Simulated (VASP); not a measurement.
A run of VASP 6.6.1:

File INCAR:

```
SYSTEM = Te2O
ALGO = Normal ; EDIFF = 1E-7
EDIFFG = -0.04 ; ENCUT = 600
GGA = PE ; GGA_COMPAT = .FALSE.
IBRION = 2 ; ISIF = 3
ISMEAR = 0 ; LASPH = .TRUE.
LCHARG = .FALSE. ; LREAL = .FALSE.
LWAVE = .FALSE. ; NELM = 120
NELMIN = 4 ; NSW = 90
PREC = Accurate ; SIGMA = 0.1
```

File KPOINTS:

```
k-points
0
G
  6 6 6
  0 0 0
```

Contents of POSCAR:

```
Te2O
1.0
    5.0543040500      0.0000000000      0.0000000000
   -2.5271520200      4.3771557100      0.0000000000
    0.0000000000      0.0000000000      3.5110172100
Te O
2 1
Direct
    0.3333333300      0.6666666700      0.5000000000
    0.6666666700      0.3333333300      0.5000000000
    0.0000000000      0.0000000000      0.0000000000
```

Potentials or basis: VASP PAW PBE potentials, release 64 (Te, O).

Run with:

```sh
$ cat potpaw_PBE.64/Te/POTCAR potpaw_PBE.64/O/POTCAR > POTCAR
$ mpirun -np 1 vasp_std > vasp.out
```

Hardware: 1 thread of Intel(R) Xeon(R) Processor (Emerald Rapids) (shared host).

Task: How long does it take, and how much memory?

Result: Wall time 2.3 min on 1 thread of Intel(R) Xeon(R) Processor (Emerald Rapids), on a shared host, peak memory 0.23 GiB. Counts: scf iterations 72, k points 28, ion steps 6.
